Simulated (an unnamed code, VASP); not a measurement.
Given: the input of a run of VASP 6.6.1 on RbCl.

Contents of INCAR:

```
SYSTEM = RbCl
ALGO     = Normal         ! electronic algorithm
EDIFF    = 1E-6           ! SCF threshold, eV
ENCUT    = 500            ! plane-wave cutoff, eV
GGA_COMPAT= .False.      
ISIF     = 2              ! what is computed and relaxed
ISMEAR   = -1             ! smearing method
LASPH    = .True.         ! aspherical terms in the spheres
LCHARG   = .False.        ! write CHGCAR
LREAL    = .False.        ! projectors in reciprocal space
LWAVE    = .False.        ! write WAVECAR
NBANDS   = 15             ! bands
NELM     = 120            ! most SCF steps
PREC     = Accurate       ! precision mode
SIGMA    = 0.05           ! smearing width, eV
```

Contents of KPOINTS:

```
k-points
0
Gamma
  7 7 7
  0 0 0
```

The input POSCAR:

```
RbCl
1.0
    0.0000000000      3.2297513325      3.2297513325
    3.2297513325      0.0000000000      3.2297513325
    3.2297513325      3.2297513325      0.0000000000
Rb Cl
1 1
Direct
    0.0000000000      0.0000000000      0.0000000000
    0.5000000000      0.5000000000      0.5000000000
```

Potentials or basis: VASP PAW LDA potentials, release 64 (Rb_sv, Cl).

Launch:

```console
$ cat potpaw_LDA.64/Rb_sv/POTCAR potpaw_LDA.64/Cl/POTCAR > POTCAR
$ mpirun -np 1 vasp_std > vasp.out
```

Translate it to the unnamed code. Potentials there: all-electron LAPW, scalar-relativistic.

As run (the cutoff follows the program's own potentials):

Contents of input.yaml:

```yaml
crystal:
  lattice:
    - [0.0, 3.2297513325, 3.2297513325]
    - [3.2297513325, 0.0, 3.2297513325]
    - [3.2297513325, 3.2297513325, 0.0]
  atoms:
    - { symbol: Rb, position: [0.0, 0.0, 0.0] }
    - { symbol: Cl, position: [0.5, 0.5, 0.5] }
kpoints:
  mp_grid: { grid: [7, 7, 7] }
scf:
  occupations: { method: fermi_dirac, width: 0.05 }
hamiltonian:
  xc: lda
  pseudopotentials: { kind: all_electron, lapw: { basis_error: 0.001 } }
output:
  forces: true
  stress: true
  eigenvalues: true
```

Potentials or basis: all-electron LAPW, scalar-relativistic.

The run is started by

```console
$ dft run input.yaml --threads 1 --pin off --max-ram 3072MiB --backend cpu --events-out ev --progress --plain --runs-dir out
```

Both were run:

|  | VASP | unnamed code | unnamed code less VASP |
| --- | --- | --- | --- |
| gap on the k mesh at the Fermi level (eV) | 4.73 | 4.72 | -0.006 |
| least direct gap on the mesh (eV) | 4.73 | 4.72 | -0.006 |
| pressure (GPa) | -0.7 | -0.8 | -0.02 |

LDA's correlation is that of Perdew and Zunger in VASP and of Perdew and Wang (1992) in the unnamed code. The unnamed code ran all-electron here, and VASP with PAW potentials.

Cost of the runs:

- unnamed code: 3.9 s of wall time on 1 thread of an Arm Neoverse V1, started by `dft run input.yaml --threads 1 --pin off --max-ram 3072MiB --backend cpu --events-out ev --progress --plain --runs-dir out`.

Each run was timed once on a shared host, so it is rough. A time includes anything else that the run computed. The unnamed code was a development build. These times show the scale of the cost.
